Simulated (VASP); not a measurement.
# MoS2 (P6_3/mmc) in VASP: a series of runs, part 3 of 3

VASP 6.6.1. The steps go on from the part before.

## 6. Relaxation of shape and atoms at fixed volume, r2SCAN+D3(BJ) (16.28 Å³/atom)

This run uses another cell than the first one, of 16.28 Å³/atom.

Contents of POSCAR:

```
MoS2
1.0
    3.1044910087      0.0000000000      0.0000000000
   -1.5522455044      2.6885680794      0.0000000000
    0.0000000000      0.0000000000     11.7046699111
Mo S
2 4
Direct
    0.3333333333      0.6666666667      0.2500000000
    0.6666666667      0.3333333333      0.7500000000
    0.3333333333      0.6666666667      0.6185291871
    0.6666666667      0.3333333333      0.1185291871
    0.3333333333      0.6666666667      0.8814708129
    0.6666666667      0.3333333333      0.3814708129
```

Contents of INCAR.step1:

```
SYSTEM = MoS2
PREC     = Accurate       ! precision mode
ENCUT    = 600            ! plane-wave cutoff, eV
ISMEAR   = 0              ! smearing method
SIGMA    = 0.02           ! smearing width, eV
LREAL    = .False.        ! projectors in reciprocal space
LASPH    = .True.         ! aspherical terms in the spheres
NELM     = 60             ! most SCF steps
GGA      = PE             ! functional
ALGO     = Normal         ! electronic algorithm
EDIFF    = 1E-4           ! SCF threshold, eV
LWAVE    = .True.         ! write WAVECAR
LCHARG   = .False.        ! write CHGCAR
KPAR     = 4
```

Contents of INCAR.step2:

```
SYSTEM = MoS2
PREC     = Accurate       ! precision mode
ENCUT    = 600            ! plane-wave cutoff, eV
EDIFF    = 1E-7           ! SCF threshold, eV
ISMEAR   = 0              ! smearing method
SIGMA    = 0.02           ! smearing width, eV
LREAL    = .False.        ! projectors in reciprocal space
LASPH    = .True.         ! aspherical terms in the spheres
NELM     = 60             ! most SCF steps
ALGO     = Normal         ! electronic algorithm
ISIF     = 4              ! what is computed and relaxed
LWAVE    = .False.        ! write WAVECAR
LCHARG   = .False.        ! write CHGCAR
METAGGA  = R2SCAN         ! meta-GGA
LMIXTAU  = .True.       
IVDW     = 12             ! dispersion correction
VDW_S6   = 1.0          
VDW_S8   = 0.78981345   
VDW_A1   = 0.49484001   
VDW_A2   = 5.73083694   
IBRION   = 2              ! ionic algorithm
NSW      = 50             ! ionic steps
EDIFFG   = -0.01          ! ionic threshold
ISTART   = 1            
KPAR     = 4
```

Contents of KPOINTS:

```
regular mesh
0
Gamma
  12 12 4
  0 0 0
```

Potentials or basis: VASP PAW PBE potentials, release 64 (Mo_sv, S).

Run with:

```
cat potpaw_PBE.64/Mo_sv/POTCAR potpaw_PBE.64/S/POTCAR > POTCAR
cp INCAR.step1 INCAR
mpirun -np 4 vasp_std > vasp.out
cp INCAR.step2 INCAR
mpirun -np 4 vasp_std > vasp.out
```

OUTCAR:

```text
SYSTEM = MoS2
   PREC = Accurate
   ENCUT = 600
   EDIFF = 1E-7
   ISMEAR = 0
   LREAL = .False.
   LASPH = .True.
   NELM = 60
   ISIF = 4
   METAGGA = R2SCAN
   IVDW = 12
   IBRION = 2
   NSW = 50
   EDIFFG = -0.01
   ISTART = 1
 IVDW          = 12

 ion  position               nearest neighbor table
   1  0.333  0.667  0.250-   4 2.36   6 2.36   4 2.36   6 2.36   4 2.36   6 2.36
   2  0.667  0.333  0.750-   3 2.36   5 2.36   3 2.36   5 2.36   3 2.36   5 2.36
   3  0.333  0.667  0.619-   2 2.36   2 2.36   2 2.36
   4  0.667  0.333  0.119-   1 2.36   1 2.36   1 2.36
   5  0.333  0.667  0.881-   2 2.36   2 2.36   2 2.36
   6  0.667  0.333  0.381-   1 2.36   1 2.36   1 2.36

  LATTYP: Found a hexagonal cell.
 ALAT       =     3.1044910087
 C/A-ratio  =     3.7702379805

  Lattice vectors:

 A1 = (   3.1044910087,   0.0000000000,   0.0000000000)
 A2 = (  -1.5522455044,   2.6885680794,   0.0000000000)
 A3 = (   0.0000000000,   0.0000000000,  11.7046699111)

Analysis of symmetry for initial positions (statically):
=====================================================================
 Subroutine PRICEL returns:
 Original cell was already a primitive cell.

 Routine SETGRP: Setting up the symmetry group for a
 hexagonal supercell.

 Subroutine GETGRP returns: Found 24 space group operations
[... 157 lines left out ...]
   LRPA    =     F    only Hartree local field effects (RPA)
 conjugate gradient relaxation of ions
 non-spin polarized calculation
 Gauss-broadening in eV      SIGMA  =   0.02
  energy-cutoff  :      600.00
  volume of cell :       97.69
 maximum number of plane-waves:      3280
 NGX is ok and might be reduce to    28

--------------------------------------- Ionic step        1  -------------------------------------------

 number of electron      51.9999999 magnetization

 Free energy of the ion-electron system (eV)
  ---------------------------------------------------
  ext. energy  EPLUGINS =         0.00000000
  ---------------------------------------------------
  free energy    TOTEN  =       -89.71337206 eV

  energy without entropy =      -89.71337206  energy(sigma->0) =      -89.71337206

------------------------ aborting loop because EDIFF is reached ----------------------------------------

 Edisp (eV)   -1.32706

 E8    (eV) :    -0.4147
[... 167 lines left out ...]
--------------------------------------- Ionic step        5  -------------------------------------------

 number of electron      52.0000000 magnetization

 Free energy of the ion-electron system (eV)
  ---------------------------------------------------
  ext. energy  EPLUGINS =         0.00000000
  ---------------------------------------------------
  free energy    TOTEN  =       -89.74545473 eV

  energy without entropy =      -89.74545473  energy(sigma->0) =      -89.74545473

 E-fermi :   9.0931     XC(G=0): -12.1123

 val. band max:        8.8882307841   @ k =   0.0000   0.0000   0.0000
 cond. band min:       9.5388168529   @ k =   0.1667   0.1667   0.0000
 fundamental gap:      0.6505860688
 Fermi energy:         9.0930784879

 k-point     1 :       0.0000    0.0000    0.0000
  band No.  band energies     occupation
      1     -54.7893      2.00000
      2     -54.7893      2.00000
      3     -28.2555      2.00000
      4     -28.2552      2.00000
      5     -27.9656      2.00000
      6     -27.9656      2.00000
[... 805 lines left out ...]
     30      10.9097      0.00000
     31      11.6807      0.00000

 [... further k-points ...]

------------------------ aborting loop because EDIFF is reached ----------------------------------------

 Edisp (eV)   -1.32822

 E8    (eV) :    -0.4153
[... 29 lines left out ...]
  FREE ENERGIE OF THE ION-ELECTRON SYSTEM (eV)
  ---------------------------------------------------
  free  energy   TOTEN  =       -91.0736761927 eV

  energy  without entropy=      -91.0736761927  energy(sigma->0) =      -91.07367619

 reached required accuracy - stopping structural energy minimisation
```

OSZICAR.step1:

```text
N       E                     dE             d eps       ncg     rms          rms(c)
DAV:   1     0.512403117887E+03    0.51240E+03   -0.32070E+04  3814   0.180E+03
DAV:   2    -0.166189112504E+02   -0.52902E+03   -0.51841E+03  4289   0.437E+02
DAV:   3    -0.453299899434E+02   -0.28711E+02   -0.28527E+02  4566   0.888E+01
DAV:   4    -0.459206807579E+02   -0.59069E+00   -0.58906E+00  4327   0.127E+01
DAV:   5    -0.459358043579E+02   -0.15124E-01   -0.15117E-01  4610   0.190E+00    0.388E+01
DAV:   6    -0.438273343916E+02    0.21085E+01   -0.18633E+01  3943   0.238E+01    0.142E+01
DAV:   7    -0.435353194592E+02    0.29201E+00   -0.78074E+00  3954   0.145E+01    0.888E+00
DAV:   8    -0.432470530958E+02    0.28827E+00   -0.13970E+00  4514   0.671E+00    0.314E+00
DAV:   9    -0.432598179924E+02   -0.12765E-01   -0.14309E-01  4682   0.180E+00    0.145E+00
DAV:  10    -0.432515912226E+02    0.82268E-02   -0.66301E-02  4242   0.145E+00    0.271E-01
DAV:  11    -0.432515432182E+02    0.48004E-04   -0.32444E-03  4403   0.327E-01    0.172E-01
DAV:  12    -0.432515026639E+02    0.40554E-04   -0.25083E-04  3422   0.846E-02
   1 F= -.43251503E+02 E0= -.43251503E+02  d E =-.314885E-17
```

Run time: 32 min. Hardware: 4 MPI ranks of Oxide Virtual Turin-like, shared host; peak memory 0.39 GiB.

What came out:

| Quantity | Value |
| --- | --- |
| Free energy | -91.0737 eV |
| Energy gained by relaxing | 5.5 meV/atom |
| Ionic steps | 5 |
| Pressure after relaxing | 6.8 GPa |
| Largest force after relaxing | 0.004 eV/Å |
| Band gap on the k mesh | 0.65 eV (least direct gap 1.87 eV) |
| Dispersion energy per atom | -0.221 eV |

Forces in eV/Å, atoms in the order of the input:
```
Mo   0.000  0.000  0.000
Mo   0.000  0.000  0.000
S    0.000  0.000 -0.004
S    0.000  0.000 -0.004
S    0.000  0.000  0.004
S    0.000  0.000  0.004
```

Step by step:
| step | energy change (eV) | largest force (eV/Å) | pressure (GPa) | volume (Å³) |
| --- | --- | --- | --- | --- |
| 1 | 0.0000 | 0.5665 | 10.08 | 97.69 |
| 2 | -0.0230 | 0.1053 | 6.92 | 97.69 |
| 3 | -0.0247 | 0.0303 | 7.56 | 97.69 |
| 4 | -0.0326 | 0.0118 | 7.00 | 97.69 |
| 5 | -0.0332 | 0.0038 | 6.79 | 97.69 |

Final structure:
```cif
data_structure
_symmetry_space_group_name_H-M 'P 1'
_symmetry_Int_Tables_number 1
_cell_length_a 3.1181
_cell_length_b 3.1181
_cell_length_c 11.6024
_cell_angle_alpha 90.000
_cell_angle_beta 90.000
_cell_angle_gamma 120.000
_cell_volume 97.69
loop_
_atom_site_label
_atom_site_type_symbol
_atom_site_fract_x
_atom_site_fract_y
_atom_site_fract_z
_atom_site_occupancy
Mo1 Mo 0.33333 0.66667 0.25000 1
Mo2 Mo 0.66667 0.33333 0.75000 1
S1 S 0.33333 0.66667 0.61587 1
S2 S 0.66667 0.33333 0.11587 1
S3 S 0.33333 0.66667 0.88413 1
S4 S 0.66667 0.33333 0.38413 1
```

Caveat: the PAW data sets were made with another functional, which shifts forces and pressure a little. A k mesh can miss the band edges.

## 7. Summary

| task | cell | k mesh | cutoff (eV) | smearing | gap on the mesh (eV) | pressure (GPa) |
| --- | --- | --- | --- | --- | --- | --- |
| relaxation of cell and atoms | relaxed to 13.7 GPa from a = 3.169, b = 3.169, c = 12.324 Å, angles 90.0, 90.0, 120.0°, 6 atoms, atomic positions A | 9 × 9 × 2 | 600 | gaussian 0.1 eV | 0.53 | 13.7 |
| single point | a = 3.098, b = 3.098, c = 11.446 Å, angles 90.0, 90.0, 120.0°, 6 atoms, atomic positions B | 15 × 15 × 4 | 520 | gaussian 0.02 eV | 0.58 | 9.7 |
| single point | a = 3.098, b = 3.098, c = 11.446 Å, angles 90.0, 90.0, 120.0°, 6 atoms, atomic positions B | 12 × 12 × 4 | 520 | gaussian 0.01 eV | 0.55 | 9.7 |
| single point | a = 3.098, b = 3.098, c = 11.446 Å, angles 90.0, 90.0, 120.0°, 6 atoms, atomic positions B | 15 × 15 × 4 | 520 | gaussian 0.01 eV | 0.58 | 9.7 |
| relaxation of shape and atoms at fixed volume | relaxed from a = 3.104, b = 3.104, c = 11.705 Å, angles 90.0, 90.0, 120.0°, 6 atoms, atomic positions C | 12 × 12 × 4 | 600 | gaussian 0.02 eV | 0.65 | 6.8 |

Alike in all rows: level r2SCAN+D3(BJ); potentials or basis VASP PAW PBE potentials, release 64 (Mo_sv, S); no spin polarisation.

Caveats: the PAW data sets were made with another functional, which shifts forces and pressure a little; the cell stands under pressure (at least some runs); the cell is relaxed towards a set pressure, so the run minimises the enthalpy, not the energy (at least some runs).

Total energies depend on the potentials used, so only differences within one code and one set of settings carry meaning.
